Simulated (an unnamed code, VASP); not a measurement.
**One calculation of NaI, two programs**

POSCAR

```
NaI
1.0
    0.0000000000      3.3221680000      3.3221680000
    3.3221680000      0.0000000000      3.3221680000
    3.3221680000      3.3221680000      0.0000000000
Na I
1 1
Direct
    0.0000000000      0.0000000000      0.0000000000
    0.5000000000      0.5000000000      0.5000000000
```

The input INCAR.step1:

```
SYSTEM = NaI
PREC = Accurate
ENCUT = 400
EDIFF = 1E-5
ISMEAR = -1
SIGMA = 0.1
LREAL = .False.
LASPH = .True.
NELM = 120
ALGO = Normal
ISIF = 2
LWAVE = .True.
NBANDS = 14
GGA = PE
GGA_COMPAT = .False.
```

The input INCAR.step2:

```
SYSTEM = NaI
PREC = Accurate
ENCUT = 400
EDIFF = 1E-6
ISMEAR = -1
SIGMA = 0.1
LREAL = .False.
LASPH = .True.
NELM = 120
ALGO = Normal
ISIF = 2
LWAVE = .False.
LCHARG = .True.
GGA = PE
LHFCALC = .True.
HFSCREEN = 0.2079
PRECFOCK = Normal
LELF = .True.
LVHAR = .True.
NBANDS = 14
ISTART = 1
GGA_COMPAT = .False.
```

The input KPOINTS:

```
Automatic mesh
0
Gamma
  3 3 3
  0 0 0
```

Input for the unnamed code:

```yaml
crystal:
  lattice:
    - [0.0, 3.322168, 3.322168]
    - [3.322168, 0.0, 3.322168]
    - [3.322168, 3.322168, 0.0]
  atoms:
    - { symbol: Na, position: [0.0, 0.0, 0.0] }
    - { symbol: I, position: [0.5, 0.5, 0.5] }
  symmetry: { tolerance: 0.0003 }
kpoints:
  mp_grid: { grid: [3, 3, 3], shift: [0, 0, 0] }
magnetization:
  spin_polarized: false
scf:
  occupations: { method: fermi_dirac }
hamiltonian:
  pseudopotentials: { kind: paw }
  xc: hse06
basis:
  ecutwfc: 420
  fft_grid_basis: typed
output:
  forces: true
  stress: true
  eigenvalues: true
  bader: true
  populations: true
  elf: true
  write_potential: true
  volumetric_format: npy
  dos:
    e_range: [-12, 8]
    de: 0.05
    projected: { site_lists: { I: [I], Na: [Na] } }
```

Alike in both runs: task single point; functional HSE06; k mesh 3 × 3 × 3; no spin polarisation.

```csv
,VASP,unnamed code
version,VASP 6.6.1,unnamed code
potentials or method,"VASP PAW PBE potentials, release 64 (Na_pv, I), cutoff 400 eV",PAW plane waves
occupations,"fermi-dirac, width 0.1 eV",fermi-dirac
valence electrons in the cell,14,26
```

|  | VASP | unnamed code | unnamed code less VASP |
| --- | --- | --- | --- |
| gap on the k mesh at the Fermi level (eV) | 4.45 | 4.47 | +0.018 |
| pressure (GPa) | -0.8 | -0.7 | +0.11 |

VASP's potentials hold 14 valence electrons a cell and the unnamed code's 26, so a difference there can come from the potentials and not from the codes. The unnamed code's warnings: stress exchange threshold loose, stress scf threshold loose.

The k mesh is coarse, so the values compare programs but aren't converged. Spin-orbit coupling is off throughout.

Cost of the runs:

- unnamed code: 9.7 s of wall time on 2 threads of an Arm Neoverse V1, started by `dft run input.yaml --threads 2 --pin off --max-ram 5120MiB --backend cpu --events-out ev --progress --plain --runs-dir out`.

Each time is that of a single run on a shared host, so it is rough. A time includes anything else that the run computed. The unnamed code was a development build. These times show the scale of the cost.
